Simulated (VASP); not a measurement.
**Al3BiO3: relaxation of cell and atoms with PBE**

Al3BiO3:

```xyz
7
Lattice="4.7087 0.0000 0.0000 0.0000 4.7087 0.0000 0.0000 0.0000 4.7087" Properties=species:S:1:pos:R:3 pbc="T T T"
Al    2.3543    0.0000    0.0000
Al    0.0000    2.3543    0.0000
Al    0.0000    0.0000    2.3543
Bi    0.0000    0.0000    0.0000
O     0.0000    2.3543    2.3543
O     2.3543    0.0000    2.3543
O     2.3543    2.3543    0.0000
```

The cell was generated, and may not be a known phase.

- Program: VASP 6.6.1
- Task: relaxation of cell and atoms
- Functional: PBE
- Potentials or basis: VASP PAW PBE potentials, release 64 (Al, Bi_d, O)
- Cutoff: 600 eV
- k mesh: 3 × 3 × 3
- Occupations: gaussian, width 0.15 eV
- Spin: no spin polarisation
- Dipole correction: no
- Further INCAR settings: ALGO = Normal; EDIFF = 1e-07; IBRION = 2; EDIFFG = -0.08; NSW = 36; ISIF = 3

```json
{
 "Relaxed volume": "16.02 Å³/atom",
 "Relaxed cell": "a = 4.822 Å, b = 4.822 Å, c = 4.822 Å, α = 90.00°, β = 90.00°, γ = 90.00°",
 "Space group after relaxing (to 0.1 Å)": "Pm-3m (No. 221)",
 "Energy gained by relaxing": "24.5 meV/atom",
 "Ionic steps": "3",
 "Pressure after relaxing": "0.0 GPa",
 "Band gap on the k mesh": "zero (bands 21 and 22 overlap by 0.07 eV)"
}
```

The path:
| step | energy change (eV) | largest force (eV/Å) | pressure (GPa) | volume (Å³) |
| --- | --- | --- | --- | --- |
| 1 | 0.0000 | 0.0000 | 7.57 | 104.40 |
| 2 | -0.1465 | 0.0000 | -2.38 | 115.41 |
| 3 | -0.1714 | 0.0000 | 0.02 | 112.14 |

Final structure:
```yaml
crystal:
  lattice:
    - [4.82232, 0.00000, 0.00000]
    - [0.00000, 4.82232, 0.00000]
    - [0.00000, 0.00000, 4.82232]
  atoms:
    - { symbol: Al, position: [0.50000, 0.00000, 0.00000] }
    - { symbol: Al, position: [0.00000, 0.50000, 0.00000] }
    - { symbol: Al, position: [0.00000, 0.00000, 0.50000] }
    - { symbol: Bi, position: [0.00000, 0.00000, 0.00000] }
    - { symbol: O, position: [0.00000, 0.50000, 0.50000] }
    - { symbol: O, position: [0.50000, 0.00000, 0.50000] }
    - { symbol: O, position: [0.50000, 0.50000, 0.00000] }
```

Levels at points of the mesh, in eV from the Fermi level:
| k point | band 19 | band 20 | band 21 | band 22 | band 23 | band 24 |
| --- | --- | --- | --- | --- | --- | --- |
| (0.00, 0.00, 0.00) | -0.76 | -0.76 | -0.21 | -0.21 | -0.21 | 1.44 |

Run time: 46 s on 1 thread of Intel Xeon 8481C (shared host), peak memory 0.25 GiB.

Caveat: the k points lie up to 0.43 Å⁻¹ apart in the final cell; spin-orbit coupling is left out, which moves the levels of the heavy elements.
